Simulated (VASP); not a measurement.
Input of a VASP 6.6.1 run:

The input INCAR:

```
PREC = Accurate ; ENCUT = 600
EDIFF = 1E-6 ; ISMEAR = -1
SIGMA = 0.08 ; LREAL = False
LASPH = True ; NELM = 100
ALGO = Normal ; ISIF = 3
LWAVE = False ; LCHARG = False
IBRION = 2 ; NSW = 32
EDIFFG = -0.005 ; PSTRESS = 56.0
```

The input KPOINTS:

```
regular mesh
0
Gamma
  17 17 17
```

Contents of POSCAR:

```
Li
1.0
   -1.5489637330      1.5489637330      1.5489637330
    1.5489637330     -1.5489637330      1.5489637330
    1.5489637330      1.5489637330     -1.5489637330
Li
1
Direct
    0.0000000000      0.0000000000      0.0000000000
```

Potentials or basis: VASP PAW LDA potentials, release 64 (Li_sv).

Run with:

```bash
$ cat potpaw_LDA.64/Li_sv/POTCAR > POTCAR
$ mpirun -np 1 vasp_std > vasp.out
```

**Question.** Estimate the relaxed cell.

**Answer.** a = 2.678 Å, b = 2.678 Å, c = 2.678 Å, α = 109.47°, β = 109.47°, γ = 109.47°.

**Question.** What does it give for the relaxed volume?

**Answer.** 14.78 Å³/atom.

Final structure:
```cif
data_structure
_symmetry_space_group_name_H-M 'P 1'
_symmetry_Int_Tables_number 1
_cell_length_a 2.6779
_cell_length_b 2.6779
_cell_length_c 2.6779
_cell_angle_alpha 109.471
_cell_angle_beta 109.471
_cell_angle_gamma 109.471
_cell_volume 14.78
loop_
_atom_site_label
_atom_site_type_symbol
_atom_site_fract_x
_atom_site_fract_y
_atom_site_fract_z
_atom_site_occupancy
Li1 Li 0.00000 0.00000 0.00000 1
```

Caveat: the cutoff is under 1.25 times the usual one of these potentials, so pressure, stress and relaxed cells hold a basis-set (Pulay) error; the cell is relaxed towards a set pressure, so the run minimises the enthalpy, not the energy.

Timing: the LDA cell relaxation behind this took 7.6 s (wall time) on one MPI rank of Intel Xeon 6975P-C (Granite Rapids). The host was shared with other jobs.
